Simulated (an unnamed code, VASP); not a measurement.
## Two plane-wave programs on AlGaN2

```
CELL_PARAMETERS angstrom
3.06189 0.00000 0.00000
0.00000 3.06189 0.00000
0.00000 0.00000 4.71929
ATOMIC_POSITIONS crystal
Al 0.50000 0.50000 0.50000
Ga 0.00000 0.00000 0.00000
N 0.50000 0.00000 0.74127
N 0.00000 0.50000 0.25873
```

Alike in both runs: functional LDA; k mesh 8 × 8 × 6; occupations gaussian, width 0.05 eV; no spin polarisation.

The unnamed code relaxed the structure, and its values are those at the end. VASP's run is a single point on that final structure, the one shown.

```csv
,VASP,unnamed code
version,VASP 6.6.1,unnamed code
potentials or method,"VASP PAW LDA potentials, release 64 (Al, Ga_d, N), cutoff 520 eV","scalar-relativistic, plane waves, PAW"
valence electrons in the cell,26,26
```

The unnamed code gave:

| Quantity | Value |
| --- | --- |
| gap on the k mesh at the Fermi level (eV) | 2.58 |
| least direct gap on the mesh (eV) | 2.58 |
| pressure (GPa) | -7.9 |
| rms of the force components (eV/Å) | 0.000 |

Problem. What did VASP give for the same quantities?

Solution. gap on the k mesh at the Fermi level (eV): 2.59; least direct gap on the mesh (eV): 2.59; pressure (GPa): -7.1; rms of the force components (eV/Å): 0.014.

LDA's correlation is that of Perdew and Zunger in VASP and of Perdew and Wang (1992) in the unnamed code. The unnamed code's warnings: stress scf threshold loose.

How long it took:

- unnamed code: 15 s of wall time on 1 thread of an AMD EPYC 7R43 (Zen 3), started by `dft run input.yaml --threads 1 --pin off --max-ram 2048MiB --backend cpu --events-out ev --progress --plain --runs-dir out`.

Each run was timed once on a host shared with other jobs, which can slow it. The unnamed code's time covers its whole relaxation, of 4 steps. The unnamed code was a development build.
